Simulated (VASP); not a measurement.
A run of VASP 6.6.1 is set up as follows.

Contents of INCAR:

```
SYSTEM = Mg
PREC = Accurate ; ENCUT = 600
EDIFF = 1E-6 ; ISMEAR = 1
SIGMA = 0.05 ; LREAL = .False.
LASPH = .True. ; NELM = 120
ALGO = Normal ; ISIF = 2
LWAVE = .False. ; LCHARG = .False.
GGA = CA ; NBANDS = 9
GGA_COMPAT = .False.
```

Contents of KPOINTS:

```
regular mesh
0
Gamma
  6 6 4
  0 0 0
```

File POSCAR:

```
Mg
1.0
    4.1055060000      0.0000000000      0.0000000000
    0.0000000000      4.1055060000      0.0000000000
    0.0000000000      0.0000000000      5.7975110000
Mg
2
Direct
    0.5000000000      0.0000000000      0.7375690000
    0.0000000000      0.5000000000      0.2624310000
```

Potentials or basis: VASP PAW LDA potentials, release 64 (Mg).

Launch:

```sh
$ cat potpaw_LDA.64/Mg/POTCAR > POTCAR
$ mpirun -np 1 vasp_std > vasp.out
```

**Question.** What does it give for the largest force?

**Answer.** 0.026 eV/Å.

**Question.** Predict the pressure.

**Answer.** -4.4 GPa.

**Question.** Predict the band gap on the k mesh.

**Answer.** Zero (band 2 reaches -0.06 eV, above the bottom of band 3 at -0.91 eV).

Forces on the atoms (eV/Å):
```
Mg   0.000  0.000 -0.026
Mg   0.000  0.000  0.026
```

Timing: the LDA single point behind this (2 atoms in its input) took 21 s (wall time) on one MPI rank of Intel Xeon 8259CL. The host was shared, so the time is rough.
